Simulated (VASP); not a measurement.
# BaTiO3 (Pm-3m) in VASP: single point with PBE

Aim: the single point of BaTiO3 with PBE.

Everything below comes from runs of VASP 6.6.1. Logs are shortened: lines on timing, memory, paths and dates and some standing lists are left out, and cuts for length are marked.

### 1 The cell of the first run

Symmetry: Pm-3m, No. 221, cubic system. The conventional cell has a = 4.019 Å, b = 4.019 Å, c = 4.019 Å, α = 90.00°, β = 90.00°, γ = 90.00°. Within 3.7 Å of Ba (site symmetry m-3m) lie 12 O at 2.84 Å and 8 Ti at 3.48 Å. Ti (site symmetry m-3m) has 6 O at 2.01 Å within 2.7 Å. Within 2.7 Å of O (site symmetry 4/mmm) lie 2 Ti at 2.01 Å.

### 2 Single point, PBE

INCAR

```
SYSTEM = BaTiO3
PREC = Accurate
ENCUT = 600
EDIFF = 1E-6
ISMEAR = 0
SIGMA = 0.02
LREAL = .False.
LASPH = .True.
NELM = 120
ALGO = Normal
ISIF = 2
LWAVE = .False.
LCHARG = .True.
GGA = PE
LELF = .True.
LVHAR = .True.
NBANDS = 28
GGA_COMPAT = .False.
```

KPOINTS

```
regular mesh
0
Gamma
  8 8 8
  0 0 0
```

POSCAR

```
BaTiO3
1.0
    4.0194531618      0.0000000000      0.0000000000
    0.0000000000      4.0194531618      0.0000000000
    0.0000000000      0.0000000000      4.0194531618
Ba Ti O
1 1 3
Direct
    0.0000000000      0.0000000000      0.0000000000
    0.5000000000      0.5000000000      0.5000000000
    0.5000000000      0.5000000000      0.0000000000
    0.0000000000      0.5000000000      0.5000000000
    0.5000000000      0.0000000000      0.5000000000
```

Potentials or basis: VASP PAW PBE potentials, release 64 (Ba_sv, Ti_sv, O).

Run with:

```
cat potpaw_PBE.64/Ba_sv/POTCAR potpaw_PBE.64/Ti_sv/POTCAR potpaw_PBE.64/O/POTCAR > POTCAR
mpirun -np 1 vasp_std > vasp.out
```

OUTCAR:

```text
SYSTEM = BaTiO3
   PREC = Accurate
   ENCUT = 600
   EDIFF = 1E-6
   ISMEAR = 0
   LREAL = .False.
   LASPH = .True.
   NELM = 120
   ISIF = 2
   GGA = PE

 ion  position               nearest neighbor table
   1  0.000  0.000  0.000-   3 2.84   4 2.84   5 2.84   4 2.84   5 2.84   3 2.84   4 2.84   4 2.84
                             3 2.84   5 2.84   5 2.84   3 2.84   2 3.48   2 3.48   2 3.48   2 3.48
   2  0.500  0.500  0.500-   3 2.01   4 2.01   5 2.01   3 2.01   5 2.01   4 2.01   1 3.48   1 3.48
                             1 3.48   1 3.48   1 3.48   1 3.48   1 3.48   1 3.48
   3  0.500  0.500  0.000-   2 2.01   2 2.01   1 2.84   1 2.84   1 2.84   1 2.84
   4  0.000  0.500  0.500-   2 2.01   2 2.01   1 2.84   1 2.84   1 2.84   1 2.84
   5  0.500  0.000  0.500-   2 2.01   2 2.01   1 2.84   1 2.84   1 2.84   1 2.84

  LATTYP: Found a simple cubic cell.
 ALAT       =     4.0194531618

  Lattice vectors:

 A1 = (   4.0194531618,   0.0000000000,   0.0000000000)
 A2 = (   0.0000000000,   4.0194531618,   0.0000000000)
 A3 = (   0.0000000000,   0.0000000000,   4.0194531618)

Analysis of symmetry for initial positions (statically):
=====================================================================
 Subroutine PRICEL returns:
 Original cell was already a primitive cell.

 Routine SETGRP: Setting up the symmetry group for a
 simple cubic supercell.

 Subroutine GETGRP returns: Found 48 space group operations
 (whereof 48 operations were pure point group operations)
 out of a pool of 48 trial point group operations.

The static configuration has the point symmetry O_h .

Analysis of symmetry for dynamics (positions and initial velocities):
=====================================================================
 Subroutine PRICEL returns:
 Original cell was already a primitive cell.

 Routine SETGRP: Setting up the symmetry group for a
 simple cubic supercell.

 Subroutine GETGRP returns: Found 48 space group operations
 (whereof 48 operations were pure point group operations)
 out of a pool of 48 trial point group operations.

The dynamic configuration has the point symmetry O_h .

 Subroutine INISYM returns: Found 48 space group operations
 (whereof 48 operations are pure point group operations),
 and found     1 'primitive' translations

----------------------------------------------------------------------------------------

                                     Primitive cell

  volume of cell :      64.9383

  direct lattice vectors                    reciprocal lattice vectors
     4.019453162  0.000000000  0.000000000     0.248790062  0.000000000  0.000000000
     0.000000000  4.019453162  0.000000000     0.000000000  0.248790062  0.000000000
     0.000000000  0.000000000  4.019453162     0.000000000  0.000000000  0.248790062

  length of vectors
     4.019453162  4.019453162  4.019453162     0.248790062  0.248790062  0.248790062

  position of ions in fractional coordinates (direct lattice)
     0.000000000  0.000000000  0.000000000
     0.500000000  0.500000000  0.500000000
     0.500000000  0.500000000  0.000000000
     0.000000000  0.500000000  0.500000000
     0.500000000  0.000000000  0.500000000

  ion indices of the primitive-cell ions
   primitive index   ion index
                 1           1
                 2           2
                 3           3
                 4           4
                 5           5

----------------------------------------------------------------------------------------

 KPOINTS: regular mesh

Automatic generation of k-mesh.
 Grid dimensions read from file:
 generate k-points for:    8    8    8

 Generating k-lattice:

  Cartesian coordinates                     Fractional coordinates (reciprocal lattice)
     0.031098758  0.000000000  0.000000000     0.125000000  0.000000000  0.000000000
     0.000000000  0.031098758  0.000000000     0.000000000  0.125000000  0.000000000
     0.000000000  0.000000000  0.031098758     0.000000000  0.000000000  0.125000000

  Length of vectors
     0.031098758  0.031098758  0.031098758

  Shift w.r.t. Gamma in fractional coordinates (k-lattice)
     0.000000000  0.000000000  0.000000000

 Subroutine IBZKPT returns following result:
 ===========================================

 Found     35 irreducible k-points:

 Following reciprocal coordinates:
            Coordinates               Weight
  0.000000  0.000000  0.000000      1.000000
  0.125000  0.000000  0.000000      6.000000
  0.250000  0.000000  0.000000      6.000000
  0.375000  0.000000  0.000000      6.000000
  0.500000  0.000000  0.000000      3.000000
  0.125000  0.125000  0.000000     12.000000
[... 16 lines left out ...]
  0.375000  0.375000  0.125000     24.000000
  0.500000  0.375000  0.125000     24.000000
 [... further k-points ...]
   k-points           NKPTS =     35   k-points in BZ     NKDIM =     35   number of bands    NBANDS=     28
   number of dos      NEDOS =    301   number of ions     NIONS =      5
   total plane-waves  NPLWV =  32768
   dimension x,y,z NGX =    32 NGY =   32 NGZ =   32
   dimension x,y,z NGXF=    64 NGYF=   64 NGZF=   64
   ions per type =               1   1   3
   NGX,Y,Z   is equivalent  to a cutoff of  13.24, 13.24, 13.24 a.u.
   NGXF,Y,Z  is equivalent  to a cutoff of  26.47, 26.47, 26.47 a.u.
 SYSTEM =  BaTiO3
   PREC   = accura    normal or accurate (medium, high low for compatibility)
   ISTART =      0    job   : 0-new  1-cont  2-samecut
   ICHARG =      2    charge: 1-file 2-atom 10-const
   ISPIN  =      1    spin polarized calculation?
   LNONCOLLINEAR =      F non collinear calculations
   LSORBIT =      F    spin-orbit coupling
   LASPH  =      T    aspherical Exc in radial PAW
   ENCUT  =  600.0 eV  44.10 Ry    6.64 a.u.   8.03  8.03  8.03*2*pi/ulx,y,z
   NELM   =    120;   NELMIN=  2; NELMDL= -5     # of ELM steps
   EDIFF  = 0.1E-05   stopping-criterion for ELM
   LREAL  =      F    real-space projection
   EDIFFG = 0.1E-04   stopping-criterion for IOM
   NSW    =      0    number of steps for IOM
   IBRION =     -1    ionic relax: 0-MD 1-quasi-New 2-CG
   NFREE  =      0    steps in history (QN), initial steepest desc. (CG)
   ISIF   =      2    stress and relaxation
   ISYM   =      2    0-nonsym 1-usesym 2-fastsym
   POTIM  = 0.5000    time-step for ionic-motion
   TEBEG  =    0.0;   TEEND  =   0.0 temperature during run
   PSTRESS=    0.0 pullay stress
   NELECT =      40.0000    total number of electrons
   NUPDOWN=      -1.0000    fix difference up-down
   EMIN   =  10.00;   EMAX   =-10.00  energy-range for DOS
   EFERMI =   0.00;   METHOD = LEGACY
   ISMEAR =     0;   SIGMA  =   0.02  broadening in eV -4-tet -1-fermi 0-gaus
   EFERMI_NEDOS =   21; number of points for ismear=-14 and -15
   IALGO  =     38    algorithm
   IMIX   =      4    mixing-type and parameters
     AMIX     =   0.40;   BMIX     =  1.00
     AMIX_MAG =   1.60;   BMIX_MAG =  1.00
  volume/ion in A,a.u.               =      12.99        87.65
  Fermi-wavevector in a.u.,A,eV,Ry     =   1.392925  2.632247 26.398584  1.940241
  Thomas-Fermi vector in A             =   2.516621
   LORBIT       =      0    0 simple, 1 ext, 2 COOP (PROOUT), +10 PAW based schemes
   GGA     = PE    functional components
   LHFCALC =     F    Hartree Fock is set to
   AEXX    =    0.0000 exact exchange contribution
   IVDW    =     0    specifies the selected vdW correction
   LEPSILON=     F    determine dielectric tensor
   LRPA    =     F    only Hartree local field effects (RPA)
 non-spin polarized calculation
 Gauss-broadening in eV      SIGMA  =   0.02
  energy-cutoff  :      600.00
  volume of cell :       64.94
 maximum number of plane-waves:      2216
   NGX = 17   NGY = 17   NGZ = 17

 number of electron      40.0000005 magnetization

 Free energy of the ion-electron system (eV)
  ---------------------------------------------------
  ext. energy  EPLUGINS =         0.00000000
  ---------------------------------------------------
  free energy    TOTEN  =       -39.98849548 eV

  energy without entropy =      -39.98849548  energy(sigma->0) =      -39.98849548

 E-fermi :   3.9795     XC(G=0): -11.1931

 val. band max:        3.7350276372   @ k =   0.5000   0.5000   0.5000
 cond. band min:       5.4552432317   @ k =   0.0000   0.0000   0.0000
 fundamental gap:      1.7202155945
 Fermi energy:         3.9794684166

 k-point     1 :       0.0000    0.0000    0.0000
  band No.  band energies     occupation
      1     -52.9558      2.00000
      2     -29.1603      2.00000
      3     -29.1603      2.00000
      4     -29.1603      2.00000
      5     -21.1069      2.00000
      6     -13.1290      2.00000
[... 20 lines left out ...]
     27       8.7726      0.00000
     28      10.9822      0.00000

 k-point     2 :       0.1250    0.0000    0.0000
  band No.  band energies     occupation
      1     -52.9557      2.00000
      2     -29.1675      2.00000
      3     -29.1600      2.00000
      4     -29.1600      2.00000
      5     -21.0909      2.00000
      6     -13.1345      2.00000
[... 20 lines left out ...]
     27       9.0759      0.00000
     28      11.3547      0.00000

 k-point     3 :       0.2500    0.0000    0.0000
  band No.  band energies     occupation
      1     -52.9553      2.00000
      2     -29.1848      2.00000
      3     -29.1594      2.00000
      4     -29.1594      2.00000
      5     -21.0519      2.00000
      6     -13.1912      2.00000
[... 20 lines left out ...]
     27       9.8736      0.00000
     28      12.0458      0.00000

 k-point     4 :       0.3750    0.0000    0.0000
  band No.  band energies     occupation
      1     -52.9550      2.00000
      2     -29.2021      2.00000
      3     -29.1587      2.00000
      4     -29.1587      2.00000
      5     -21.0121      2.00000
      6     -13.2877      2.00000
[... 578 lines left out ...]
     27      12.0174      0.00000
     28      12.1701      0.00000

 k-point    23 :       0.3750    0.3750    0.1250
  band No.  band energies     occupation
      1     -52.9541      2.00000
      2     -29.1994      2.00000
      3     -29.1991      2.00000
      4     -29.1642      2.00000
      5     -20.9357      2.00000
      6     -12.8535      2.00000
[... 20 lines left out ...]
     27      11.9215      0.00000
     28      12.5413      0.00000

 k-point    24 :       0.5000    0.3750    0.1250
  band No.  band energies     occupation
      1     -52.9539      2.00000
      2     -29.2062      2.00000
      3     -29.1988      2.00000
      4     -29.1639      2.00000
      5     -20.9244      2.00000
      6     -12.7982      2.00000
[... 20 lines left out ...]
     27      11.8656      0.00000
     28      12.6595      0.00000

 [... further k-points ...]

------------------------ aborting loop because EDIFF is reached ----------------------------------------

  FORCE on cell =-STRESS in cart. coord.  units (eV):
  Direction    XX          YY          ZZ          XY          YZ          ZX
  --------------------------------------------------------------------------------------
  -------------------------------------------------------------------------------------
  Total        0.6182981      0.6182981      0.6182981      0.0000000     -0.0000000     -0.0000000
  in kB       15.2548373     15.2548373     15.2548373      0.0000000     -0.0000000     -0.0000000
  external PRESSURE =      15.2548373 kB  Pullay stress =       0.0000000 kB

 VOLUME and BASIS-vectors are now :
 -----------------------------------------------------------------------------
  energy-cutoff  :      600.00
  volume of cell :       64.94
      direct lattice vectors                 reciprocal lattice vectors
     4.019453162  0.000000000  0.000000000     0.248790062  0.000000000  0.000000000
     0.000000000  4.019453162  0.000000000     0.000000000  0.248790062  0.000000000
     0.000000000  0.000000000  4.019453162     0.000000000  0.000000000  0.248790062

 POSITION                                       TOTAL-FORCE (eV/Angst)
 -----------------------------------------------------------------------------------
      0.00000      0.00000      0.00000         0.000000      0.000000      0.000000
      2.00973      2.00973      2.00973         0.000000      0.000000      0.000000
      2.00973      2.00973      0.00000         0.000000      0.000000      0.000000
      0.00000      2.00973      2.00973         0.000000      0.000000      0.000000
      2.00973      0.00000      2.00973         0.000000      0.000000      0.000000
 -----------------------------------------------------------------------------------
    total drift:                                0.000000     -0.000000     -0.000000

  FREE ENERGIE OF THE ION-ELECTRON SYSTEM (eV)
  ---------------------------------------------------
  free  energy   TOTEN  =       -39.9884954806 eV

  energy  without entropy=      -39.9884954806  energy(sigma->0) =      -39.98849548
```

Wall time 59 s (1 thread of Intel Xeon 8481C, shared host); peak memory 0.23 GiB.

Results:

* Free energy: -39.9885 eV
* Pressure: 1.5 GPa
* Band gap on the k mesh: 1.72 eV (least direct gap 1.88 eV)

Caveat: spin-orbit coupling is left out, which moves the levels of the heavy elements. A k mesh can miss the band edges.
